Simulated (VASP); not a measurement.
The system is MgS.

```
CELL_PARAMETERS angstrom
3.67929 0.00000 0.00000
1.83964 3.18636 0.00000
1.83964 1.06212 3.00413
ATOMIC_POSITIONS crystal
Mg 0.00000 0.00000 0.00000
S 0.50000 0.50000 0.50000
```

* Program: VASP 6.6.1
* Task: relaxation of cell and atoms
* Functional: LDA
* Potentials or basis: VASP PAW LDA potentials, release 64 (Mg, S)
* Cutoff: 600 eV
* k mesh: 7 × 7 × 7
* Occupations: gaussian, width 0.01 eV
* Spin: no spin polarisation

At the start: pressure -3.8 GPa; volume 17.61 Å³/atom.

**Question.** Where does the relaxation end?

**Answer.** Over 3 steps the energy falls by 10.6 meV/atom and the volume is 16.76 Å³/atom (-4.8 %); space group Fm-3m (No. 225, to 0.1 Å) before and after.

Step by step:
```csv
step,energy change (eV),largest force (eV/Å),pressure (GPa),volume (Å³)
1,0.0000,0.0000,-3.81,35.22
2,-0.0199,0.0000,1.02,33.12
3,-0.0211,0.0000,0.00,33.51
```

Final structure:
```
CELL_PARAMETERS angstrom
3.61891 0.00000 0.00000
1.80945 3.13407 0.00000
1.80945 1.04469 2.95482
ATOMIC_POSITIONS crystal
Mg 0.00000 0.00000 0.00000
S 0.50000 0.50000 0.50000
```

The LDA cell relaxation behind this (2 atoms in its input) took 25 s of wall time on one MPI rank of Intel Xeon 8481C. Launch command: `mpirun -np 1 vasp_std > vasp.out`. The host was shared with other jobs, which can slow a run.
